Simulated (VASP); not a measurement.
Runs of VASP 6.6.1 on CdF. The structure is that of space group Fm-3m (No. 225), or close to it. The cells are those of the table. 

```tsv
cell	gap on the mesh (eV)	pressure (GPa)
a = 3.580 Å, angles 60.0°, 2 atoms	none	4.6
a = 3.603 Å, angles 60.0°, 2 atoms	none	3.1
a = 3.507 Å, angles 60.0°, 2 atoms	none	10.1
a = 3.556 Å, angles 60.0°, 2 atoms	none	(a)
```

Alike in all rows: task single point; level PBE; potentials or basis VASP PAW PBE potentials, release 64 (Cd, F); no spin polarisation; k mesh 9 × 9 × 9; cutoff (eV) 520; smearing fermi-dirac 0.05 eV.

Problem. Estimate the missing entries.

Solution. (a) 6.2.

Caveats: an odd number of electrons without spin polarisation forces a metal; a magnetic or distorted state may lie lower.

A k mesh can miss the band edges, and the runs leave out spin-orbit coupling on Cd.

A gap of «none» marks levels without a gap at the run's occupations.

Run times: 4 timed runs behind this (PBE single point; inputs of 2 atoms) took 12 s to 1.9 min of wall time each, on one MPI rank of Intel Xeon Platinum 8488C (Sapphire Rapids). Launch command: `mpirun -np 1 vasp_std > vasp.out`. The hosts were shared with other jobs.
